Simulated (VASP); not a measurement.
# Zr in VASP: single point with PBE

Aim: the single point of Zr with PBE.

All numbers are computed with VASP 6.6.1; they aren't measurements. Logs are shortened: lines on timing, memory, paths and dates and some standing lists are left out, and cuts for length are marked.

## Step 1: The cell of the first run

The cell holds a sublattice, 1 atom: a = 3.527 Å, b = 3.527 Å, c = 3.527 Å, α = 90.00°, β = 90.00°, γ = 90.00°.

## Step 2: Single point, PBE

INCAR

```
PREC = Accurate
ENCUT = 400
EDIFF = 1E-6
ISMEAR = 0
SIGMA = 0.1
LREAL = False
LASPH = True
NELM = 120
ALGO = Normal
ISIF = 2
LWAVE = False
LCHARG = False
GGA = PE
NBANDS = 12
GGA_COMPAT = False
```

KPOINTS

```
Automatic mesh
0
Gamma
  10 10 10
```

POSCAR

```
Zr
1.0
    3.5266200000      0.0000000000      0.0000000000
    0.0000000000      3.5266200000      0.0000000000
    0.0000000000      0.0000000000      3.5266200000
Zr
1
Direct
    0.5000000000      0.5000000000      0.5000000000
```

Potentials or basis: VASP PAW PBE potentials, release 64 (Zr_sv).

Started as:

```
$ cat potpaw_PBE.64/Zr_sv/POTCAR > POTCAR
$ mpirun -np 1 vasp_std > vasp.out
```

OUTCAR:

```text
PREC = Accurate
   ENCUT = 400
   EDIFF = 1E-6
   ISMEAR = 0
   LREAL = False
   LASPH = True
   NELM = 120
   ISIF = 2
   GGA = PE

 ion  position               nearest neighbor table
   1  0.500  0.500  0.500-

  LATTYP: Found a simple cubic cell.
 ALAT       =     3.5266200000

  Lattice vectors:

 A1 = (   3.5266200000,   0.0000000000,   0.0000000000)
 A2 = (   0.0000000000,   3.5266200000,   0.0000000000)
 A3 = (   0.0000000000,   0.0000000000,   3.5266200000)

Analysis of symmetry for initial positions (statically):
=====================================================================
 Subroutine PRICEL returns:
 Original cell was already a primitive cell.

 Routine SETGRP: Setting up the symmetry group for a
 simple cubic supercell.

 Subroutine GETGRP returns: Found 48 space group operations
 (whereof 48 operations were pure point group operations)
 out of a pool of 48 trial point group operations.

The static configuration has the point symmetry O_h .

Analysis of symmetry for dynamics (positions and initial velocities):
=====================================================================
 Subroutine PRICEL returns:
 Original cell was already a primitive cell.

 Routine SETGRP: Setting up the symmetry group for a
 simple cubic supercell.

 Subroutine GETGRP returns: Found 48 space group operations
 (whereof 48 operations were pure point group operations)
 out of a pool of 48 trial point group operations.

The dynamic configuration has the point symmetry O_h .

 Subroutine INISYM returns: Found 48 space group operations
 (whereof 48 operations are pure point group operations),
 and found     1 'primitive' translations

----------------------------------------------------------------------------------------

                                     Primitive cell

  volume of cell :      43.8607

  direct lattice vectors                    reciprocal lattice vectors
     3.526620000  0.000000000  0.000000000     0.283557627  0.000000000  0.000000000
     0.000000000  3.526620000  0.000000000     0.000000000  0.283557627  0.000000000
     0.000000000  0.000000000  3.526620000     0.000000000  0.000000000  0.283557627

  length of vectors
     3.526620000  3.526620000  3.526620000     0.283557627  0.283557627  0.283557627

  position of ions in fractional coordinates (direct lattice)
     0.500000000  0.500000000  0.500000000

  ion indices of the primitive-cell ions
   primitive index   ion index
                 1           1

----------------------------------------------------------------------------------------

 KPOINTS: Automatic mesh

Automatic generation of k-mesh.
 Grid dimensions read from file:
 generate k-points for:   10   10   10

 Generating k-lattice:

  Cartesian coordinates                     Fractional coordinates (reciprocal lattice)
     0.028355763  0.000000000  0.000000000     0.100000000  0.000000000  0.000000000
     0.000000000  0.028355763  0.000000000     0.000000000  0.100000000  0.000000000
     0.000000000  0.000000000  0.028355763     0.000000000  0.000000000  0.100000000

  Length of vectors
     0.028355763  0.028355763  0.028355763

  Shift w.r.t. Gamma in fractional coordinates (k-lattice)
     0.000000000  0.000000000  0.000000000

 Subroutine IBZKPT returns following result:
 ===========================================

 Found     56 irreducible k-points:

 Following reciprocal coordinates:
            Coordinates               Weight
  0.000000  0.000000  0.000000      1.000000
  0.100000  0.000000  0.000000      6.000000
  0.200000  0.000000  0.000000      6.000000
  0.300000  0.000000  0.000000      6.000000
  0.400000  0.000000  0.000000      6.000000
  0.500000  0.000000  0.000000      3.000000
[... 16 lines left out ...]
  0.200000  0.100000  0.100000     24.000000
  0.300000  0.100000  0.100000     24.000000
 [... further k-points ...]
   k-points           NKPTS =     56   k-points in BZ     NKDIM =     56   number of bands    NBANDS=     12
   number of dos      NEDOS =    301   number of ions     NIONS =      1
   total plane-waves  NPLWV =  13824
   dimension x,y,z NGX =    24 NGY =   24 NGZ =   24
   dimension x,y,z NGXF=    48 NGYF=   48 NGZF=   48
   ions per type =               1
   NGX,Y,Z   is equivalent  to a cutoff of  11.31, 11.31, 11.31 a.u.
   NGXF,Y,Z  is equivalent  to a cutoff of  22.63, 22.63, 22.63 a.u.
 SYSTEM =  unknown system
   PREC   = accura    normal or accurate (medium, high low for compatibility)
   ISTART =      0    job   : 0-new  1-cont  2-samecut
   ICHARG =      2    charge: 1-file 2-atom 10-const
   ISPIN  =      1    spin polarized calculation?
   LNONCOLLINEAR =      F non collinear calculations
   LSORBIT =      F    spin-orbit coupling
   LASPH  =      T    aspherical Exc in radial PAW
   ENCUT  =  400.0 eV  29.40 Ry    5.42 a.u.   5.75  5.75  5.75*2*pi/ulx,y,z
   NELM   =    120;   NELMIN=  2; NELMDL= -5     # of ELM steps
   EDIFF  = 0.1E-05   stopping-criterion for ELM
   LREAL  =      F    real-space projection
   EDIFFG = 0.1E-04   stopping-criterion for IOM
   NSW    =      0    number of steps for IOM
   IBRION =     -1    ionic relax: 0-MD 1-quasi-New 2-CG
   NFREE  =      0    steps in history (QN), initial steepest desc. (CG)
   ISIF   =      2    stress and relaxation
   ISYM   =      2    0-nonsym 1-usesym 2-fastsym
   POTIM  = 0.5000    time-step for ionic-motion
   TEBEG  =    0.0;   TEEND  =   0.0 temperature during run
   PSTRESS=    0.0 pullay stress
   NELECT =      12.0000    total number of electrons
   NUPDOWN=      -1.0000    fix difference up-down
   EMIN   =  10.00;   EMAX   =-10.00  energy-range for DOS
   EFERMI =   0.00;   METHOD = LEGACY
   ISMEAR =     0;   SIGMA  =   0.10  broadening in eV -4-tet -1-fermi 0-gaus
   EFERMI_NEDOS =   21; number of points for ismear=-14 and -15
   IALGO  =     38    algorithm
   IMIX   =      4    mixing-type and parameters
     AMIX     =   0.40;   BMIX     =  1.00
     AMIX_MAG =   1.60;   BMIX_MAG =  1.00
  volume/ion in A,a.u.               =      43.86       295.99
  Fermi-wavevector in a.u.,A,eV,Ry     =   1.062780  2.008362 15.367790  1.129501
  Thomas-Fermi vector in A             =   2.198242
   LORBIT       =      0    0 simple, 1 ext, 2 COOP (PROOUT), +10 PAW based schemes
   GGA     = PE    functional components
   LHFCALC =     F    Hartree Fock is set to
   AEXX    =    0.0000 exact exchange contribution
   IVDW    =     0    specifies the selected vdW correction
   LEPSILON=     F    determine dielectric tensor
   LRPA    =     F    only Hartree local field effects (RPA)
 non-spin polarized calculation
 Gauss-broadening in eV      SIGMA  =   0.10
  energy-cutoff  :      400.00
  volume of cell :       43.86
 maximum number of plane-waves:       840
 NGX is ok and might be reduce to    24
   NGX = 11   NGY = 11   NGZ = 11

 number of electron      12.0000000 magnetization

 Free energy of the ion-electron system (eV)
  ---------------------------------------------------
  ext. energy  EPLUGINS =         0.00000000
  ---------------------------------------------------
  free energy    TOTEN  =        -6.36639630 eV

  energy without entropy =       -6.34931845  energy(sigma->0) =       -6.35785738

 E-fermi :   3.2433     XC(G=0):  -8.4155

 val. band max:        3.2404854740   @ k =   0.3000   0.1000   0.1000
 cond. band min:       3.2600740187   @ k =   0.5000   0.0000   0.0000
 fundamental gap:      0.0195885448
 Fermi energy:         3.2433285597

 k-point     1 :       0.0000    0.0000    0.0000
  band No.  band energies     occupation
      1     -46.4853      2.00000
      2     -24.3293      2.00000
      3     -24.3293      2.00000
      4     -24.3293      2.00000
      5      -0.5980      2.00000
      6       2.4952      2.00000
      7       2.4952      2.00000
      8       5.9810      0.00000
      9       5.9810      0.00000
     10       5.9810      0.00000
     11      12.0374      0.00000
     12      12.0374      0.00000

 k-point     2 :       0.1000    0.0000    0.0000
  band No.  band energies     occupation
      1     -46.4841      2.00000
      2     -24.3473      2.00000
      3     -24.3278      2.00000
      4     -24.3278      2.00000
      5      -0.4531      2.00000
      6       2.5294      2.00000
      7       2.5948      2.00000
      8       5.8269      0.00000
      9       5.8269      0.00000
     10       5.9922      0.00000
     11      11.1670      0.00000
     12      12.3142      0.00000

 k-point     3 :       0.2000    0.0000    0.0000
  band No.  band energies     occupation
      1     -46.4809      2.00000
      2     -24.3944      2.00000
      3     -24.3241      2.00000
      4     -24.3241      2.00000
      5      -0.0463      2.00000
      6       2.6215      2.00000
      7       2.8583      2.00000
      8       5.4682      0.00000
      9       5.4682      0.00000
     10       6.0217      0.00000
     11       9.7222      0.00000
     12      13.0263      0.00000
[... 286 lines left out ...]
 k-point    23 :       0.2000    0.1000    0.1000
  band No.  band energies     occupation
      1     -46.4784      2.00000
      2     -24.3912      2.00000
      3     -24.3410      2.00000
      4     -24.3400      2.00000
      5       0.2406      2.00000
      6       2.7941      2.00000
      7       2.9740      1.99986
      8       5.2713      0.00000
      9       5.3165      0.00000
     10       5.7261      0.00000
     11      10.1839      0.00000
     12      12.1202      0.00000

 k-point    24 :       0.3000    0.1000    0.1000
  band No.  band energies     occupation
      1     -46.4744      2.00000
      2     -24.4483      2.00000
      3     -24.3362      2.00000
      4     -24.3352      2.00000
      5       0.8232      2.00000
      6       2.9203      2.00000
      7       3.2405      1.03207
      8       4.9023      0.00000
      9       4.9945      0.00000
     10       5.7736      0.00000
     11       8.8754      0.00000
     12      12.7894      0.00000

 [... further k-points ...]
[... 5 lines left out ...]
  --------------------------------------------------------------------------------------
  -------------------------------------------------------------------------------------
  Total       -3.8025073     -3.8025073     -3.8025073      0.0000000      0.0000000      0.0000000
  in kB     -138.9007643   -138.9007643   -138.9007643      0.0000000      0.0000000      0.0000000
  external PRESSURE =    -138.9007643 kB  Pullay stress =       0.0000000 kB

 VOLUME and BASIS-vectors are now :
 -----------------------------------------------------------------------------
  energy-cutoff  :      400.00
  volume of cell :       43.86
      direct lattice vectors                 reciprocal lattice vectors
     3.526620000  0.000000000  0.000000000     0.283557627  0.000000000  0.000000000
     0.000000000  3.526620000  0.000000000     0.000000000  0.283557627  0.000000000
     0.000000000  0.000000000  3.526620000     0.000000000  0.000000000  0.283557627

 POSITION                                       TOTAL-FORCE (eV/Angst)
 -----------------------------------------------------------------------------------
      1.76331      1.76331      1.76331         0.000000      0.000000      0.000000
 -----------------------------------------------------------------------------------
    total drift:                                0.000000     -0.000000     -0.000000

  FREE ENERGIE OF THE ION-ELECTRON SYSTEM (eV)
  ---------------------------------------------------
  free  energy   TOTEN  =        -6.3663963026 eV

  energy  without entropy=       -6.3493184545  energy(sigma->0) =       -6.35785738
```

Run time: 5.2 s. Hardware: 1 thread of Intel Xeon 6975P-C (Granite Rapids), shared host; peak memory 0.14 GiB.

Results:

```yaml
Free_energy: -6.3664 eV
Pressure: -13.9 GPa
Band_gap_on_the_k_mesh: zero (band 6 reaches 3.72 eV, above the bottom of band 7 at 2.50 eV)
```
